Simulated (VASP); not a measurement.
# Zr in VASP: single point with PBE+D3(BJ)

Aim: the single point of Zr with PBE+D3(BJ).

All numbers are computed with VASP 6.6.1; they aren't measurements. Logs are shortened: lines on timing, memory, paths and dates and some standing lists are left out, and cuts for length are marked.

**1. The cell of the first run**

The cell holds a slab with vacuum, 3 atoms: a = 3.187 Å, b = 3.187 Å, c = 22.005 Å, α = 90.00°, β = 90.00°, γ = 120.00°.

**2. Single point, PBE+D3(BJ)**

Input file INCAR:

```
SYSTEM = Zr
PREC = Accurate
ENCUT = 400
EDIFF = 1E-6
ISMEAR = 1
SIGMA = 0.1
LREAL = .False.
LASPH = .True.
NELM = 120
ALGO = Normal
ISIF = 2
LWAVE = .False.
LCHARG = .True.
LDIPOL = .True.
IDIPOL = 3
DIPOL = 0.5 0.5 0.433
GGA = PE
IVDW = 12
LELF = .True.
LVHAR = .True.
LVACPOTAV = .True.
NBANDS = 25
GGA_COMPAT = .False.
NELMDL = -8
```

Input file KPOINTS:

```
Automatic mesh
0
Gamma
  12 12 1
  0 0 0
```

Input file POSCAR:

```
Zr
1.0
    1.5934384567      2.7599163657      0.0000000000
   -3.1868769134      0.0000000000      0.0000000000
    0.0000000000      0.0000000000     22.0049972224
Zr
3
Direct
    0.3333333333      0.6666666667      0.3181095607
    0.6666666667      0.3333333333      0.4284533279
    0.3333333333      0.6666666667      0.5527288262
```

Potentials or basis: VASP PAW PBE potentials, release 64 (Zr_sv).

Launch:

```bash
$ cat potpaw_PBE.64/Zr_sv/POTCAR > POTCAR
$ mpirun -np 1 vasp_std > vasp.out
```

OUTCAR:

```text
SYSTEM = Zr
   PREC = Accurate
   ENCUT = 400
   EDIFF = 1E-6
   ISMEAR = 1
   LREAL = .False.
   LASPH = .True.
   NELM = 120
   ISIF = 2
   GGA = PE
   IVDW = 12
   NELMDL = -8
 IVDW          = 12

 ion  position               nearest neighbor table
   1  0.333  0.667  0.318-   2 3.05   2 3.05   2 3.05
   2  0.667  0.333  0.428-   1 3.05   1 3.05   1 3.05   3 3.30   3 3.30   3 3.30
   3  0.333  0.667  0.553-   2 3.30   2 3.30   2 3.30

  LATTYP: Found a hexagonal cell.
 ALAT       =     3.1868769134
 C/A-ratio  =     6.9048782933

  Lattice vectors:

 A1 = (   1.5934384567,   2.7599163657,   0.0000000000)
 A2 = (  -3.1868769134,   0.0000000000,   0.0000000000)
 A3 = (   0.0000000000,   0.0000000000,  22.0049972224)

Analysis of symmetry for initial positions (statically):
=====================================================================
 Subroutine PRICEL returns:
 Original cell was already a primitive cell.

 Routine SETGRP: Setting up the symmetry group for a
 hexagonal supercell.

 Subroutine GETGRP returns: Found  6 space group operations
 (whereof  6 operations were pure point group operations)
 out of a pool of 24 trial point group operations.

The static configuration has the point symmetry C_3v.

Analysis of symmetry for dynamics (positions and initial velocities):
=====================================================================
 Subroutine PRICEL returns:
 Original cell was already a primitive cell.

 Routine SETGRP: Setting up the symmetry group for a
 hexagonal supercell.

 Subroutine GETGRP returns: Found  6 space group operations
 (whereof  6 operations were pure point group operations)
 out of a pool of 24 trial point group operations.

The dynamic configuration has the point symmetry C_3v.

 Subroutine INISYM returns: Found  6 space group operations
 (whereof  6 operations are pure point group operations),
 and found     1 'primitive' translations

----------------------------------------------------------------------------------------

                                     Primitive cell

  volume of cell :     193.5453

  direct lattice vectors                    reciprocal lattice vectors
     1.593438457  2.759916366  0.000000000     0.000000000  0.362329820  0.000000000
    -3.186876913  0.000000000  0.000000000    -0.313786829  0.181164910  0.000000000
     0.000000000  0.000000000 22.004997222     0.000000000  0.000000000  0.045444223

  length of vectors
[... 82 lines left out ...]
   IBRION =     -1    ionic relax: 0-MD 1-quasi-New 2-CG
   NFREE  =      0    steps in history (QN), initial steepest desc. (CG)
   ISIF   =      2    stress and relaxation
   ISYM   =      2    0-nonsym 1-usesym 2-fastsym
   POTIM  = 0.5000    time-step for ionic-motion
   TEBEG  =    0.0;   TEEND  =   0.0 temperature during run
   PSTRESS=    0.0 pullay stress
   NELECT =      36.0000    total number of electrons
   NUPDOWN=      -1.0000    fix difference up-down
   EMIN   =  10.00;   EMAX   =-10.00  energy-range for DOS
   EFERMI =   0.00;   METHOD = LEGACY
   ISMEAR =     1;   SIGMA  =   0.10  broadening in eV -4-tet -1-fermi 0-gaus
   EFERMI_NEDOS =   21; number of points for ismear=-14 and -15
   IALGO  =     38    algorithm
   IMIX   =      4    mixing-type and parameters
     AMIX     =   0.40;   BMIX     =  1.00
     AMIX_MAG =   1.60;   BMIX_MAG =  1.00
  volume/ion in A,a.u.               =      64.52       435.37
  Fermi-wavevector in a.u.,A,eV,Ry     =   0.934505  1.765958 11.881955  0.873299
  Thomas-Fermi vector in A             =   2.061316
   LORBIT       =      0    0 simple, 1 ext, 2 COOP (PROOUT), +10 PAW based schemes
   GGA     = PE    functional components
   LHFCALC =     F    Hartree Fock is set to
   AEXX    =    0.0000 exact exchange contribution
   IVDW    =    12    specifies the selected vdW correction
   LEPSILON=     F    determine dielectric tensor
   LRPA    =     F    only Hartree local field effects (RPA)
 non-spin polarized calculation
 Methfessel and Paxton  Order N= 1 SIGMA  =   0.10
  energy-cutoff  :      400.00
  volume of cell :      193.55
 maximum number of plane-waves:      3543
 NGX is ok and might be reduce to    24

 dipolmoment           0.000000      0.000000      0.018672 electrons x Angstroem

 number of electron      36.0000001 magnetization

 dipolmoment           0.000000      0.000000     -0.012252 electrons x Angstroem

 Free energy of the ion-electron system (eV)
  ---------------------------------------------------
  ext. energy  EPLUGINS =         0.00000000
  ---------------------------------------------------
  free energy    TOTEN  =       -23.72656400 eV

  energy without entropy =      -23.72476177  energy(sigma->0) =      -23.72596326

 E-fermi :   0.6733     XC(G=0):  -4.8634

 val. band max:        0.6577356154   @ k =   0.5000   0.0000   0.0000
 cond. band min:       0.7135342342   @ k =   0.2500   0.0000   0.0000
 fundamental gap:      0.0557986189
 Fermi energy:         0.6732875302

 k-point     1 :       0.0000    0.0000    0.0000
  band No.  band energies     occupation
      1     -48.1880      2.00000
      2     -48.1097      2.00000
      3     -47.7465      2.00000
      4     -26.4730      2.00000
      5     -26.2633      2.00000
      6     -25.7714      2.00000
[... 521 lines left out ...]
     24       3.9705      0.00000
     25       4.2054      0.00000

------------------------ aborting loop because EDIFF is reached ----------------------------------------

 Edisp (eV)   -1.08869

 E8    (eV) :    -0.5814

  FORCE on cell =-STRESS in cart. coord.  units (eV):
  Direction    XX          YY          ZZ          XY          YZ          ZX
  --------------------------------------------------------------------------------------
  -------------------------------------------------------------------------------------
  Total      -2.44752    -2.44752    -1.40469     0.00000     0.00000     0.00000
  in kB     -20.26066   -20.26066   -11.62808     0.00000     0.00000     0.00000
  external pressure =      -17.38 kB  Pullay stress =        0.00 kB

 VOLUME and BASIS-vectors are now :
 -----------------------------------------------------------------------------
  energy-cutoff  :      400.00
  volume of cell :      193.55
      direct lattice vectors                 reciprocal lattice vectors
     1.593438457  2.759916366  0.000000000     0.000000000  0.362329820  0.000000000
    -3.186876913  0.000000000  0.000000000    -0.313786829  0.181164910  0.000000000
     0.000000000  0.000000000 22.004997222     0.000000000  0.000000000  0.045444223

 POSITION                                       TOTAL-FORCE (eV/Angst)
 -----------------------------------------------------------------------------------
     -1.59344      0.91997      7.00000         0.000000      0.000000     -0.137741
      0.00000      1.83994      9.42811         0.000000      0.000000      0.725931
     -1.59344      0.91997     12.16280        -0.000000     -0.000000     -0.588190
 -----------------------------------------------------------------------------------
    total drift:                                0.000000      0.000000     -0.000025

  FREE ENERGIE OF THE ION-ELECTRON SYSTEM (eV)
  ---------------------------------------------------
  free  energy   TOTEN  =       -24.8152552980 eV

  energy  without entropy=      -24.8134530705  energy(sigma->0) =      -24.81465456

 vacuum level on the upper side and lower side of the slab         4.665         4.917
```

OSZICAR:

```text
N       E                     dE             d eps       ncg     rms          rms(c)
DAV:   1     0.256603363469E+03    0.25660E+03   -0.17347E+04  1278   0.103E+03
DAV:   2     0.200763132296E+01   -0.25460E+03   -0.24826E+03  1172   0.321E+02
DAV:   3    -0.246519184550E+02   -0.26660E+02   -0.26276E+02  1754   0.619E+01
DAV:   4    -0.261842612761E+02   -0.15323E+01   -0.15154E+01  1354   0.184E+01
[... 21 lines left out ...]
DAV:  26    -0.237265549088E+02   -0.28316E-05   -0.76242E-07   836   0.435E-03    0.106E-03
DAV:  27    -0.237265584161E+02   -0.35073E-05   -0.41939E-07   663   0.200E-03    0.908E-04
DAV:  28    -0.237265614308E+02   -0.30148E-05   -0.17539E-07   723   0.106E-03    0.548E-04
DAV:  29    -0.237265633581E+02   -0.19272E-05   -0.90838E-08   598   0.884E-04    0.265E-04
DAV:  30    -0.237265639985E+02   -0.64038E-06   -0.36098E-08   536   0.434E-04
   1 F= -.24815255E+02 E0= -.24814655E+02  d E =-.180223E-02
```

stdout:

```text
POSCAR found type information on POSCAR Zr
 POSCAR found :  1 types and       3 ions
 scaLAPACK will be used
 LDA part: xc-table for (Slater+PW92), standard interpolation
 POSCAR, INCAR and KPOINTS ok, starting setup
 FFT: planning ... GRIDC
 FFT: planning ... GRID_SOFT
 FFT: planning ... GRID
 WAVECAR not read
 entering main loop
 -----------------------------------------------------------------------------
|                                                                             |
|           W    W    AA    RRRRR   N    N  II  N    N   GGGG   !!!           |
|           W    W   A  A   R    R  NN   N  II  NN   N  G    G  !!!           |
|           W    W  A    A  R    R  N N  N  II  N N  N  G       !!!           |
|           W WW W  AAAAAA  RRRRR   N  N N  II  N  N N  G  GGG   !            |
|           WW  WW  A    A  R   R   N   NN  II  N   NN  G    G                |
|           W    W  A    A  R    R  N    N  II  N    N   GGGG   !!!           |
|                                                                             |
|     Did not find any points to average over, which means that no vacuum     |
|     field-free region was found. Please increase the size of  your cell     |
|     in the dimension of the dipole correction to obtain accurate            |
|     workfunction values.                                                    |
|                                                                             |
 -----------------------------------------------------------------------------
```

It took 70 s on 1 thread of Intel Xeon 8481C, shared host; peak memory 0.28 GiB.

What came out:

| Item | Value |
| --- | --- |
| Free energy | -24.8153 eV |
| Largest force | 0.726 eV/Å |
| Band gap on the k mesh | zero (bands 18 and 19 overlap by 0.80 eV) |
| Dispersion energy per atom | -0.363 eV |

Forces in eV/Å, atoms in the order of the input:
```
Zr   0.000  0.000 -0.138
Zr   0.000  0.000  0.726
Zr   0.000  0.000 -0.588
```

The gap in the log of VASP goes by the Fermi energy; the results here count the filled bands.